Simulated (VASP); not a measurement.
A run of VASP 6.6.1 is set up as follows.

Contents of INCAR:

```
SYSTEM = Ti
PREC     = Accurate       ! precision mode
ENCUT    = 520            ! plane-wave cutoff, eV
EDIFF    = 1E-6           ! SCF threshold, eV
ISMEAR   = 0              ! smearing method
SIGMA    = 0.1            ! smearing width, eV
LREAL    = .FALSE.        ! projectors in reciprocal space
LASPH    = .TRUE.         ! aspherical terms in the spheres
NELM     = 60             ! most SCF steps
ALGO     = Normal         ! electronic algorithm
ISIF     = 2              ! what is computed and relaxed
LWAVE    = .FALSE.        ! write WAVECAR
LCHARG   = .FALSE.        ! write CHGCAR
LDIPOL   = .TRUE.       
IDIPOL   = 3            
DIPOL    = 0.5 0.5 0.500
GGA      = PE             ! functional
NBANDS   = 51             ! bands
```

The input KPOINTS:

```
regular mesh
0
G
  11 11 1
  0 0 0
```

Contents of POSCAR:

```
Ti
1.0
    3.2555055271      0.0000000000      0.0000000000
    0.0000000000      3.2555055271      0.0000000000
    0.0000000000      0.0000000000     24.7665165814
Ti
7
Direct
    0.5000000000      0.5000000000      0.3073522174
    0.0000000000      0.0000000000      0.3688963759
    0.5000000000      0.5000000000      0.4338871753
    0.0000000000      0.0000000000      0.5000000060
    0.5000000000      0.5000000000      0.5661128244
    0.0000000000      0.0000000000      0.6311036188
    0.5000000000      0.5000000000      0.6926477823
```

Potentials or basis: VASP PAW PBE potentials, release 64 (Ti_sv).

Run with:

```console
$ cat potpaw_PBE.64/Ti_sv/POTCAR > POTCAR
$ mpirun -np 1 vasp_std > vasp.out
```

**Question.** Estimate the band gap on the k mesh.

**Answer.** Zero (bands 42 and 43 overlap by 1.32 eV).

**Question.** Estimate the largest force.

**Answer.** 0.019 eV/Å.

Forces on the atoms (eV/Å):
```
Ti   0.000  0.000  0.017
Ti   0.000  0.000  0.008
Ti   0.000  0.000 -0.019
Ti   0.000  0.000  0.000
Ti   0.000  0.000  0.019
Ti   0.000  0.000 -0.008
Ti   0.000  0.000 -0.017
```

Timing: the PBE single point behind this (7 atoms in its input) took 4.7 min (wall time) on one MPI rank of Intel Xeon 6975P-C (Granite Rapids). The host was shared with other jobs, which can slow a run.
